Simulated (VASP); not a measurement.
Input of a VASP 6.6.1 run:

Contents of INCAR:

```
PREC = Accurate
ENCUT = 600
EDIFF = 1E-6
ISMEAR = 0
SIGMA = 0.01
LREAL = F
LASPH = T
NELM = 120
ALGO = Normal
ISIF = 2
LWAVE = F
LCHARG = F
GGA = PE
NBANDS = 16
GGA_COMPAT = F
```

Contents of KPOINTS:

```
Automatic mesh
0
Gamma
  12 12 4
```

POSCAR

```
BN
1.0
    2.4644758610      0.0000000000      0.0000000000
   -1.2322379305      2.1342984020      0.0000000000
    0.0000000000      0.0000000000      6.5460173847
B N
2 2
Direct
    0.3333333333      0.6666666667      0.2500000000
    0.6666666667      0.3333333333      0.7500000000
    0.3333333333      0.6666666667      0.7500000000
    0.6666666667      0.3333333333      0.2500000000
```

Potentials or basis: VASP PAW PBE potentials, release 64 (B, N).

Run with:

```sh
$ cat potpaw_PBE.64/B/POTCAR potpaw_PBE.64/N/POTCAR > POTCAR
$ mpirun -np 1 vasp_std > vasp.out
```

Problem. Predict the pressure.

Solution. 16.1 GPa.

Problem. Estimate the band gap on the k mesh.

Solution. 4.33 eV (least direct gap 4.76 eV).

Stress tensor (GPa, compression positive):
```
22.53  0.00  0.00
 0.00 22.53  0.00
 0.00  0.00  3.36
```

Caveat: the stress differs along the axes, from 3 to 23 GPa; this functional lacks dispersion, which binds layers or chains, so the pressure and a relaxed spacing across them are unreliable. A k mesh can miss the band edges.

Time and hardware: the PBE single point behind this (4 atoms in its input) needed 35 s on one MPI rank of Intel Xeon 8481C. The host was shared with other jobs.
